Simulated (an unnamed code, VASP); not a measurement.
# One calculation of Tl, two programs

```xyz
4
Lattice="3.5775 0.0000 0.0000 -1.7887 3.0982 0.0000 0.0000 0.0000 11.4866" Properties=species:S:1:pos:R:3 pbc="T T T"
Tl    1.7887    1.0327    8.6149
Tl    0.0000    0.0000    5.7433
Tl    0.0000    2.0654    2.8716
Tl    0.0000    0.0000    0.0000
```

Change from the starting cell: volume scaled by 1.06.

Alike in both runs: task single point; functional PBEsol; k mesh 9 × 9 × 3; occupations fermi-dirac, width 0.05 eV; no spin polarisation.

|  | VASP | unnamed code |
| --- | --- | --- |
| version | VASP 6.6.1 | unnamed code |
| potentials or method | VASP PAW PBE potentials, release 64 (Tl_d), cutoff 520 eV | all-electron LAPW, scalar-relativistic |

VASP gave:

- gap on the k mesh at the Fermi level (eV): none
- pressure (GPa): -3.1
- traceless stress, the component that is largest in VASP (GPa): -0.20

Q: Which values does the unnamed code return?

A: gap on the k mesh at the Fermi level (eV): none; pressure (GPa): -3.0; traceless stress, the component that is largest in VASP (GPa): -0.19.

VASP's potentials were made for PBE, not for PBEsol. A gap of «none» marks a metal or a gap that the smearing closes. The unnamed code ran all-electron here, and VASP with PAW potentials.

Spin-orbit coupling is off throughout.

Run times:

- unnamed code: 19 s of wall time on 2 threads of an Arm Neoverse V1, started by `dft run input.yaml --threads 2 --pin off --max-ram 8192MiB --backend cpu --events-out ev --progress --plain --runs-dir out`.

Each run was timed once on a host shared with other jobs, which can slow it. A run may also have computed things that aren't shown. The unnamed code was a development build. These times show the scale of the cost.
